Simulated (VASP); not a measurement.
Runs of VASP 6.6.1 on PN. The structure is that of space group Pm-3m (No. 221), or close to it. The cells are those of the table. The cell was generated, and may not be a known phase.

```csv
task,spin,cell,gap on the mesh (eV),pressure (GPa),moment (μB)
single point,"collinear, ferromagnetic start","a = 2.641 Å, 2 atoms",none,-0.4,0.00
single point,off,"a = 3.154 Å, 2 atoms",none,-25.7,-
single point,"collinear, ferromagnetic start","a = 3.154 Å, 2 atoms",none,-24.9,(a)
relaxation of cell and atoms,"collinear, ferromagnetic start","relaxed from a = 3.154 Å, 2 atoms",none,-0.5,0.00
```

Alike in all rows: level PBE+D3(BJ); potentials or basis VASP PAW PBE potentials, release 64 (P, N); k mesh 6 × 6 × 6; cutoff (eV) 600; smearing gaussian 0.1 eV.

Fill in the values left out.

(a) 0.31.

Caveats: some runs use coarse meshes; the cell stands under tension (at least some runs); a moment this small can come from the mesh or the smearing (at least some runs).

A gap of «none» marks levels without a gap at the run's occupations.

Wall time of the runs with 2 atoms in the input: PBE+D3(BJ) single point (3 runs), 5.9 to 21 s each; PBE+D3(BJ) cell relaxation, 79 s. They ran on one MPI rank of Intel Xeon (Emerald Rapids) or Intel Xeon 8481C. Each time covers all that its run computed. The hosts were shared with other jobs, which can slow a run.
